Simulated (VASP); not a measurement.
# GaP (F-43m) in VASP: a series of runs

The runs below take GaP through single point, with PBE.

Everything below comes from runs of VASP 6.6.1. Logs are shortened: lines on timing, memory, paths and dates and some standing lists are left out, and cuts for length are marked.

**The experiment to reproduce.**

“Stacking defects in GaP nanowires: Electronic structure and optical properties”, 2018, arxiv:1810.01194 quotes, for a bulk crystal of GaP at 10 K: band gap 2.34 eV (indirect).

The results are compared with them further down.

**1. The cell of the first run**

The structure is cubic, space group F-43m (No. 216). The conventional cell has a = 5.505 Å, b = 5.505 Å, c = 5.505 Å, α = 90.00°, β = 90.00°, γ = 90.00°. Within 3.1 Å of Ga (site symmetry -43m) lie 4 P at 2.38 Å. Within 3.1 Å of P (site symmetry -43m) lie 4 Ga at 2.38 Å.

**2. Single point, PBE**

INCAR reads:

```
PREC = Accurate
ENCUT = 500
EDIFF = 1E-6
ISMEAR = 0
SIGMA = 0.02
LREAL = F
LASPH = T
NELM = 120
ALGO = Normal
ISIF = 2
LWAVE = F
LCHARG = T
GGA = PE
LELF = T
LVHAR = T
NBANDS = 16
GGA_COMPAT = F
```

KPOINTS reads:

```
regular mesh
0
Gamma
  8 8 8
```

POSCAR reads:

```
GaP
1.0
    0.0000000000      2.7525368041      2.7525368041
    2.7525368041      0.0000000000      2.7525368041
    2.7525368041      2.7525368041      0.0000000000
Ga P
1 1
Direct
    0.0000000000      0.0000000000      0.0000000000
    0.2500000000      0.2500000000      0.2500000000
```

Potentials or basis: VASP PAW PBE potentials, release 64 (Ga_d, P).

Launch:

```
cat potpaw_PBE.64/Ga_d/POTCAR potpaw_PBE.64/P/POTCAR > POTCAR
mpirun -np 1 vasp_std > vasp.out
```

OUTCAR:

```text
PREC = Accurate
   ENCUT = 500
   EDIFF = 1E-6
   ISMEAR = 0
   LREAL = F
   LASPH = T
   NELM = 120
   ISIF = 2
   GGA = PE

 ion  position               nearest neighbor table
   1  0.000  0.000  0.000-   2 2.38   2 2.38   2 2.38   2 2.38
   2  0.250  0.250  0.250-   1 2.38   1 2.38   1 2.38   1 2.38

  LATTYP: Found a face centered cubic cell.
 ALAT       =     5.5050736082

  Lattice vectors:

 A1 = (   0.0000000000,   2.7525368041,   2.7525368041)
 A2 = (   2.7525368041,   0.0000000000,   2.7525368041)
 A3 = (   2.7525368041,   2.7525368041,   0.0000000000)

Analysis of symmetry for initial positions (statically):
=====================================================================
 Subroutine PRICEL returns:
 Original cell was already a primitive cell.

 Routine SETGRP: Setting up the symmetry group for a
 face centered cubic supercell.

 Subroutine GETGRP returns: Found 24 space group operations
 (whereof 24 operations were pure point group operations)
 out of a pool of 48 trial point group operations.

The static configuration has the point symmetry T_d .

Analysis of symmetry for dynamics (positions and initial velocities):
=====================================================================
 Subroutine PRICEL returns:
 Original cell was already a primitive cell.

 Routine SETGRP: Setting up the symmetry group for a
 face centered cubic supercell.

 Subroutine GETGRP returns: Found 24 space group operations
 (whereof 24 operations were pure point group operations)
 out of a pool of 48 trial point group operations.

The dynamic configuration has the point symmetry T_d .

 Subroutine INISYM returns: Found 24 space group operations
 (whereof 24 operations are pure point group operations),
 and found     1 'primitive' translations

----------------------------------------------------------------------------------------

                                     Primitive cell

  volume of cell :      41.7090

  direct lattice vectors                    reciprocal lattice vectors
     0.000000000  2.752536804  2.752536804    -0.181650614  0.181650614  0.181650614
     2.752536804  0.000000000  2.752536804     0.181650614 -0.181650614  0.181650614
     2.752536804  2.752536804  0.000000000     0.181650614  0.181650614 -0.181650614

  length of vectors
     3.892674879  3.892674879  3.892674879     0.314628092  0.314628092  0.314628092

  position of ions in fractional coordinates (direct lattice)
     0.000000000  0.000000000  0.000000000
     0.250000000  0.250000000  0.250000000

  ion indices of the primitive-cell ions
   primitive index   ion index
                 1           1
                 2           2

----------------------------------------------------------------------------------------

 KPOINTS: regular mesh

Automatic generation of k-mesh.
 Grid dimensions read from file:
 generate k-points for:    8    8    8

 Generating k-lattice:

  Cartesian coordinates                     Fractional coordinates (reciprocal lattice)
    -0.022706327  0.022706327  0.022706327     0.125000000  0.000000000  0.000000000
     0.022706327 -0.022706327  0.022706327     0.000000000  0.125000000  0.000000000
     0.022706327  0.022706327 -0.022706327     0.000000000  0.000000000  0.125000000

  Length of vectors
     0.039328512  0.039328512  0.039328512

  Shift w.r.t. Gamma in fractional coordinates (k-lattice)
     0.000000000  0.000000000  0.000000000

 Subroutine IBZKPT returns following result:
 ===========================================

 Found     29 irreducible k-points:

 Following reciprocal coordinates:
            Coordinates               Weight
  0.000000  0.000000  0.000000      1.000000
  0.125000  0.000000  0.000000      8.000000
  0.250000  0.000000  0.000000      8.000000
  0.375000  0.000000  0.000000      8.000000
  0.500000  0.000000  0.000000      4.000000
  0.125000  0.125000  0.000000      6.000000
[... 16 lines left out ...]
  0.500000  0.250000  0.125000     48.000000
 -0.375000  0.250000  0.125000     24.000000
 [... further k-points ...]
   k-points           NKPTS =     29   k-points in BZ     NKDIM =     29   number of bands    NBANDS=     16
   number of dos      NEDOS =    301   number of ions     NIONS =      2
   total plane-waves  NPLWV =  21952
   dimension x,y,z NGX =    28 NGY =   28 NGZ =   28
   dimension x,y,z NGXF=    56 NGYF=   56 NGZF=   56
   ions per type =               1   1
   NGX,Y,Z   is equivalent  to a cutoff of  11.96, 11.96, 11.96 a.u.
   NGXF,Y,Z  is equivalent  to a cutoff of  23.92, 23.92, 23.92 a.u.
 SYSTEM =  unknown system
   PREC   = accura    normal or accurate (medium, high low for compatibility)
   ISTART =      0    job   : 0-new  1-cont  2-samecut
   ICHARG =      2    charge: 1-file 2-atom 10-const
   ISPIN  =      1    spin polarized calculation?
   LNONCOLLINEAR =      F non collinear calculations
   LSORBIT =      F    spin-orbit coupling
   LASPH  =      T    aspherical Exc in radial PAW
   ENCUT  =  500.0 eV  36.75 Ry    6.06 a.u.   7.10  7.10  7.10*2*pi/ulx,y,z
   NELM   =    120;   NELMIN=  2; NELMDL= -5     # of ELM steps
   EDIFF  = 0.1E-05   stopping-criterion for ELM
   LREAL  =      F    real-space projection
   EDIFFG = 0.1E-04   stopping-criterion for IOM
   NSW    =      0    number of steps for IOM
   IBRION =     -1    ionic relax: 0-MD 1-quasi-New 2-CG
   NFREE  =      0    steps in history (QN), initial steepest desc. (CG)
   ISIF   =      2    stress and relaxation
   ISYM   =      2    0-nonsym 1-usesym 2-fastsym
   POTIM  = 0.5000    time-step for ionic-motion
   TEBEG  =    0.0;   TEEND  =   0.0 temperature during run
   PSTRESS=    0.0 pullay stress
   NELECT =      18.0000    total number of electrons
   NUPDOWN=      -1.0000    fix difference up-down
   EMIN   =  10.00;   EMAX   =-10.00  energy-range for DOS
   EFERMI =   0.00;   METHOD = LEGACY
   ISMEAR =     0;   SIGMA  =   0.02  broadening in eV -4-tet -1-fermi 0-gaus
   EFERMI_NEDOS =   21; number of points for ismear=-14 and -15
   IALGO  =     38    algorithm
   IMIX   =      4    mixing-type and parameters
     AMIX     =   0.40;   BMIX     =  1.00
     AMIX_MAG =   1.60;   BMIX_MAG =  1.00
  volume/ion in A,a.u.               =      20.85       140.73
  Fermi-wavevector in a.u.,A,eV,Ry     =   1.237150  2.337875 20.824279  1.530541
  Thomas-Fermi vector in A             =   2.371730
   LORBIT       =      0    0 simple, 1 ext, 2 COOP (PROOUT), +10 PAW based schemes
   GGA     = PE    functional components
   LHFCALC =     F    Hartree Fock is set to
   AEXX    =    0.0000 exact exchange contribution
   IVDW    =     0    specifies the selected vdW correction
   LEPSILON=     F    determine dielectric tensor
   LRPA    =     F    only Hartree local field effects (RPA)
 non-spin polarized calculation
 Gauss-broadening in eV      SIGMA  =   0.02
  energy-cutoff  :      500.00
  volume of cell :       41.71
 maximum number of plane-waves:      1067
   NGX = 15   NGY = 15   NGZ = 15

 number of electron      18.0000010 magnetization

 Free energy of the ion-electron system (eV)
  ---------------------------------------------------
  ext. energy  EPLUGINS =         0.00000000
  ---------------------------------------------------
  free energy    TOTEN  =        -9.12545975 eV

  energy without entropy =       -9.12545975  energy(sigma->0) =       -9.12545975

 E-fermi :   4.5081     XC(G=0):  -9.6975

 val. band max:        4.3520151751   @ k =   0.0000   0.0000   0.0000
 cond. band min:       5.9320292411   @ k =   0.0000   0.0000   0.0000
 fundamental gap:      1.5800140660
 Fermi energy:         4.5080863652

 k-point     1 :       0.0000    0.0000    0.0000
  band No.  band energies     occupation
      1     -10.1517      2.00000
      2     -10.1517      2.00000
      3     -10.1517      2.00000
      4     -10.0608      2.00000
      5     -10.0608      2.00000
      6      -7.9190      2.00000
[... 8 lines left out ...]
     15      14.0977      0.00000
     16      14.0977      0.00000

 k-point     2 :       0.1250    0.0000    0.0000
  band No.  band energies     occupation
      1     -10.1635      2.00000
      2     -10.1475      2.00000
      3     -10.1475      2.00000
      4     -10.0609      2.00000
      5     -10.0609      2.00000
      6      -7.7245      2.00000
[... 8 lines left out ...]
     15      13.4918      0.00000
     16      13.9124      0.00000

 k-point     3 :       0.2500    0.0000    0.0000
  band No.  band energies     occupation
      1     -10.1900      2.00000
      2     -10.1384      2.00000
      3     -10.1384      2.00000
      4     -10.0597      2.00000
      5     -10.0597      2.00000
      6      -7.1739      2.00000
[... 8 lines left out ...]
     15      13.3077      0.00000
     16      14.1987      0.00000

 k-point     4 :       0.3750    0.0000    0.0000
  band No.  band energies     occupation
      1     -10.2142      2.00000
      2     -10.1314      2.00000
      3     -10.1314      2.00000
      4     -10.0563      2.00000
      5     -10.0563      2.00000
      6      -6.4105      2.00000
[... 8 lines left out ...]
     15      14.4637      0.00000
     16      14.4637      0.00000
[... 324 lines left out ...]
 k-point    22 :       0.3750    0.2500    0.1250
  band No.  band energies     occupation
      1     -10.2112      2.00000
      2     -10.1275      2.00000
      3     -10.1240      2.00000
      4     -10.0703      2.00000
      5     -10.0526      2.00000
      6      -6.7049      2.00000
[... 8 lines left out ...]
     15      15.3556      0.00000
     16      16.5830      0.00000

 k-point    23 :       0.5000    0.2500    0.1250
  band No.  band energies     occupation
      1     -10.2252      2.00000
      2     -10.1241      2.00000
      3     -10.1157      2.00000
      4     -10.0684      2.00000
      5     -10.0527      2.00000
      6      -5.9872      2.00000
[... 8 lines left out ...]
     15      15.7336      0.00000
     16      17.0509      0.00000

 k-point    24 :      -0.3750    0.2500    0.1250
  band No.  band energies     occupation
      1     -10.2303      2.00000
      2     -10.1236      2.00000
      3     -10.1128      2.00000
      4     -10.0652      2.00000
      5     -10.0542      2.00000
      6      -5.5607      2.00000
[... 8 lines left out ...]
     15      16.2471      0.00000
     16      16.6890      0.00000

 [... further k-points ...]

------------------------ aborting loop because EDIFF is reached ----------------------------------------

  FORCE on cell =-STRESS in cart. coord.  units (eV):
  Direction    XX          YY          ZZ          XY          YZ          ZX
  --------------------------------------------------------------------------------------
  -------------------------------------------------------------------------------------
  Total       -0.0093760     -0.0093760     -0.0093760      0.0000000      0.0000000     -0.0000000
  in kB       -0.3601610     -0.3601610     -0.3601610      0.0000000      0.0000000     -0.0000000
  external PRESSURE =      -0.3601610 kB  Pullay stress =       0.0000000 kB

 VOLUME and BASIS-vectors are now :
 -----------------------------------------------------------------------------
  energy-cutoff  :      500.00
  volume of cell :       41.71
      direct lattice vectors                 reciprocal lattice vectors
     0.000000000  2.752536804  2.752536804    -0.181650614  0.181650614  0.181650614
     2.752536804  0.000000000  2.752536804     0.181650614 -0.181650614  0.181650614
     2.752536804  2.752536804  0.000000000     0.181650614  0.181650614 -0.181650614

 POSITION                                       TOTAL-FORCE (eV/Angst)
 -----------------------------------------------------------------------------------
      0.00000      0.00000      0.00000        -0.000000     -0.000000     -0.000000
      1.37627      1.37627      1.37627         0.000000      0.000000      0.000000
 -----------------------------------------------------------------------------------
    total drift:                                0.000001      0.000001      0.000001

  FREE ENERGIE OF THE ION-ELECTRON SYSTEM (eV)
  ---------------------------------------------------
  free  energy   TOTEN  =        -9.1254597488 eV

  energy  without entropy=       -9.1254597488  energy(sigma->0) =       -9.12545975
```

Wall time 17 s (1 thread of Intel Xeon 6975P-C (Granite Rapids), shared host); peak memory 0.16 GiB.

What came out:

| Item | Value |
| --- | --- |
| Free energy | -9.1255 eV |
| Pressure | 0.0 GPa |
| Band gap on the k mesh | 1.58 eV |

**3. Single point, PBE**

INCAR reads:

```
PREC = Accurate
ENCUT = 500
EDIFF = 1E-6
ISMEAR = 0
SIGMA = 0.01
LREAL = F
LASPH = T
NELM = 120
ALGO = Normal
ISIF = 2
LWAVE = F
LCHARG = F
GGA = PE
NBANDS = 16
GGA_COMPAT = F
```

KPOINTS reads:

```
Automatic mesh
0
Gamma
  8 8 8
```

POSCAR reads:

```
GaP
1.0
    0.0000000000      2.7525368045      2.7525368045
    2.7525368045      0.0000000000      2.7525368045
    2.7525368045      2.7525368045      0.0000000000
Ga P
1 1
Direct
    0.0000000000      0.0000000000      0.0000000000
    0.2500000000      0.2500000000      0.2500000000
```

Potentials or basis: VASP PAW PBE potentials, release 64 (Ga_d, P).

Launch:

```
cat potpaw_PBE.64/Ga_d/POTCAR potpaw_PBE.64/P/POTCAR > POTCAR
mpirun -np 1 vasp_std > vasp.out
```

Wall time 21 s (1 thread of Intel Xeon 8481C, shared host); peak memory 0.16 GiB.

Results (log left out):

```yaml
Free_energy: -9.1255 eV
Pressure: 0.0 GPa
Band_gap_on_the_k_mesh: 1.58 eV
```

Levels at points of the mesh, in eV from the valence-band top:
```csv
k point,band 6,band 7,band 8,band 9,band 10,band 11,band 12,band 13
"(0.00, 0.00, 0.00)",-12.27,0.00,0.00,0.00,1.58,3.90,3.90,3.90
"(0.50, 0.00, 0.00)",-10.30,-6.46,-1.07,-1.07,1.58,4.73,4.73,8.23
"(0.50, 0.50, 0.00)",-9.44,-6.61,-2.58,-2.58,1.72,1.85,10.37,10.37
```

**4. How close it comes**

Step 2. Against the measured gap of GaP, 2.34 eV (indirect; 10 K; quoted in “Stacking defects in GaP nanowires: Electronic structure and optical properties”, 2018, arxiv:1810.01194), the calculated 1.58 eV is off by -0.76 eV. Spin-orbit coupling on Ga is left out. The value is that of PBE on a finite k mesh, which can miss the band edges, without temperature or zero-point motion. Semilocal functionals fall short of measured gaps as a rule.

Step 3. A measured gap of GaP is 2.34 eV (indirect; 10 K; quoted in “Stacking defects in GaP nanowires: Electronic structure and optical properties”, 2018, arxiv:1810.01194); the calculated 1.58 eV misses it by -0.76 eV. Spin-orbit coupling on Ga is left out. The value is that of PBE on a finite k mesh, which can miss the band edges, without temperature or zero-point motion. Semilocal functionals fall short of measured gaps as a rule.
